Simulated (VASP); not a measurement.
Pt: relaxation of the atoms with PBE

System: Pt, a slab with vacuum.

```
Pt
1.0
     2.80800    0.00000    0.00000
    -1.40400    2.43180    0.00000
     0.00000    0.00000   25.17090
Pt
5
Cartesian
  2.1060 0.4053 8.0001
  -0.7020 2.0265 10.3137
  0.7020 1.2159 12.5855
  2.1060 0.4053 14.8572
  -0.7020 2.0265 17.1708
```

| Property | Result |
| --- | --- |
| Program | VASP 6.6.1 |
| Task | relaxation of the atoms |
| Functional | PBE |
| Potentials or basis | VASP PAW PBE potentials, release 64 (Pt) |
| Cutoff | 520 eV |
| k mesh | 13 × 13 × 1 |
| Occupations | fermi-dirac, width 0.08 eV |
| Spin | no spin polarisation |
| Dipole correction | yes |
| Further INCAR settings | ALGO = Normal; EDIFF = 1e-07; IBRION = 2; EDIFFG = -0.01; NSW = 32 |

The energy gained by relaxing is 0.0 meV/atom and the ionic steps are 3. The largest force after relaxing is 0.008 eV/Å.

Forces in eV/Å, atoms in the order of the input:
```
Pt   0.000  0.000  0.007
Pt   0.000  0.000  0.008
Pt   0.000  0.000  0.000
Pt   0.000  0.000 -0.008
Pt   0.000  0.000 -0.007
```

Final structure:
```xyz
5
Lattice="2.8080 0.0000 0.0000 -1.4040 2.4318 0.0000 0.0000 0.0000 25.1709" Properties=species:S:1:pos:R:3 pbc="T T T"
Pt    2.1060    0.4053    8.0015
Pt   -0.7020    2.0265   10.3133
Pt    0.7020    1.2159   12.5854
Pt    2.1060    0.4053   14.8576
Pt   -0.7020    2.0265   17.1694
```

Levels at points of the mesh, in eV from the Fermi level:
```csv
k point,band 21,band 22,band 23,band 24,band 25,band 26,band 27,band 28,band 29,band 30
"(0.00, 0.00, 0.00)",-1.58,-1.39,-1.39,-0.92,-0.92,-0.34,-0.34,-0.10,-0.01,-0.01
```

Wall time 6.8 min on 1 thread of Oxide Virtual Turin-like Processor, with other jobs on the host, peak memory 0.33 GiB.

Caveat: the highest band is partly filled, so the run has too few bands; spin-orbit coupling is left out, which moves the levels of the heavy elements.
